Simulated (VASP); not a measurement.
## PrMgH: relaxation of shape and atoms at fixed volume with PBE

The system is PrMgH.

```xyz
3
Lattice="3.4894 0.0000 0.0000 0.0000 3.4894 0.0000 0.0000 0.0000 4.3384" Properties=species:S:1:pos:R:3 pbc="T T T"
Pr    0.0000    0.0000    0.0000
Mg    1.7447    1.7447    2.1692
H     1.7447    1.7447    0.0000
```

```yaml
Program: VASP 6.6.1
Task: relaxation of shape and atoms at fixed volume
Functional: PBE
Potentials_or_basis: VASP PAW PBE potentials, release 64 (Pr, Mg, H)
Cutoff: 600 eV
k_mesh: 12 × 12 × 10
Occupations: gaussian, width 0.1 eV
Spin: no spin polarisation
Dipole_correction: no
Further_INCAR_settings: ALGO = Normal; EDIFF = 1e-07; IBRION = 2; EDIFFG = -0.01; NSW = 50; ISIF = 4
```

```json
{"Energy gained by relaxing": "23.2 meV/atom", "Ionic steps": "4", "Pressure after relaxing": "0.9 GPa", "Band gap on the k mesh": "zero (bands 8 and 9 overlap by 0.17 eV)"}
```

Stress tensor (GPa, compression positive):
```
0.98 0.00 0.00
0.00 0.98 0.00
0.00 0.00 0.86
```

Step by step:
| step | energy change (eV) | largest force (eV/Å) | pressure (GPa) | volume (Å³) |
| --- | --- | --- | --- | --- |
| 1 | 0.0000 | 0.0000 | 1.27 | 52.82 |
| 2 | -0.0235 | 0.0000 | 1.18 | 52.82 |
| 3 | -0.0657 | 0.0000 | 0.95 | 52.82 |
| 4 | -0.0695 | 0.0000 | 0.94 | 52.82 |

Final structure:
```
Pr Mg H
1.0
     3.34155    0.00000    0.00000
     0.00000    3.34155    0.00000
     0.00000    0.00000    4.73069
Pr Mg H
1 1 1
Direct
  0.00000 0.00000 0.00000
  0.50000 0.50000 0.50000
  0.50000 0.50000 0.00000
```

Levels at points of the mesh, in eV from the Fermi level:
| k point | band 5 | band 6 | band 7 | band 8 | band 9 | band 10 | band 11 | band 12 |
| --- | --- | --- | --- | --- | --- | --- | --- | --- |
| (0.00, 0.00, 0.00) | -6.92 | -3.40 | -0.70 | -0.13 | 0.03 | 0.11 | 0.11 | 0.36 |
| (0.50, 0.00, 0.00) | -3.96 | -2.21 | -1.11 | -0.69 | 0.06 | 0.09 | 0.15 | 0.25 |
| (0.50, 0.50, 0.00) | -6.54 | -0.13 | -0.04 | -0.04 | 0.22 | 0.22 | 0.36 | 0.46 |
| (0.00, 0.00, 0.50) | -6.32 | -3.40 | -0.53 | -0.02 | -0.01 | 0.11 | 0.11 | 0.36 |
| (0.50, 0.00, 0.50) | -3.60 | -3.27 | -0.58 | -0.34 | 0.09 | 0.11 | 0.24 | 0.34 |
| (0.50, 0.50, 0.50) | -6.38 | -1.16 | -1.16 | -0.42 | 0.17 | 0.17 | 0.28 | 0.28 |

Run time: 13 min on 1 thread of AMD EPYC 9R14 (Zen 4), on a shared host, peak memory 0.34 GiB.

Caveat: spin-orbit coupling is left out, which moves the levels of the heavy elements; semilocal functionals describe open f shells poorly, which spoils levels, moments and volumes. Spin polarisation is off, so any magnetic state and its effect on volume and gap are missing.
